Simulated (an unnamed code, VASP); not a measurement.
# MgTe: VASP beside the unnamed code

```
Mg Te
1.0
     7.49700    0.00000    0.00000
     0.00000    7.98413    0.00000
     0.00000    0.00000   30.13374
Mg Te
16 16
Direct
  0.96193 0.61164 0.25090
  0.46193 0.38836 0.25090
  0.00948 0.17119 0.30541
  0.50948 0.82881 0.30541
  0.00681 0.66826 0.38619
  0.50681 0.33174 0.38619
  0.00669 0.16803 0.46090
  0.50669 0.83197 0.46090
  0.00669 0.66803 0.53910
  0.50669 0.33197 0.53910
  0.00681 0.16826 0.61381
  0.50681 0.83174 0.61381
  0.00948 0.67119 0.69459
  0.50948 0.32881 0.69459
  0.96193 0.11164 0.74910
  0.46193 0.88836 0.74910
  0.61882 0.68281 0.22623
  0.11882 0.31719 0.22623
  0.62890 0.16708 0.30900
  0.12890 0.83292 0.30900
  0.62928 0.66668 0.38403
  0.12928 0.33332 0.38403
  0.63010 0.16550 0.46247
  0.13010 0.83450 0.46247
  0.63010 0.66550 0.53753
  0.13010 0.33450 0.53753
  0.62928 0.16668 0.61597
  0.12928 0.83332 0.61597
  0.62890 0.66708 0.69100
  0.12890 0.33292 0.69100
  0.61882 0.18281 0.77377
  0.11882 0.81719 0.77377
```

Alike in both runs: functional PBE; k mesh 3 × 3 × 1; occupations gaussian, width 0.03 eV; no spin polarisation.

The unnamed code relaxed the structure, and its values are those at the end. VASP's run is a single point on that final structure, the one shown.

|  | VASP | unnamed code |
| --- | --- | --- |
| version | VASP 6.6.1 | unnamed code |
| potentials or method | VASP PAW PBE potentials, release 64 (Mg, Te), cutoff 520 eV | scalar-relativistic, plane waves, PAW |
| valence electrons in the cell | 128 | 416 |

|  | VASP | unnamed code | unnamed code less VASP |
| --- | --- | --- | --- |
| gap on the k mesh at the Fermi level (eV) | 2.50 | 2.51 | +0.010 |
| least direct gap on the mesh (eV) | 2.50 | 2.51 | +0.010 |
| rms of the force components (eV/Å) | 0.012 | 0.011 | -0.0013 |

With one functional, cell and mesh, what is left measures potentials, basis and numerics. VASP's potentials hold 128 valence electrons a cell and the unnamed code's 416, so a difference there can come from the potentials and not from the codes.

Spin-orbit coupling is off throughout.

Time and hardware:

|  | VASP | unnamed code |
| --- | --- | --- |
| wall time | not given | 21 s |
| run on | 1 core | 2 threads |
| processor | Intel Xeon 6975P-C (Granite Rapids) | AMD EPYC 7R13 (Zen 3) |
| GPUs | none | 1 NVIDIA H100 GPU |
| launch command | `mpirun -np 1 vasp_std > vasp.out` | not recorded |

Each time is that of a single run on a shared host, so it is rough. The unnamed code's time covers its whole relaxation, of 5 steps. The unnamed code was a development build.
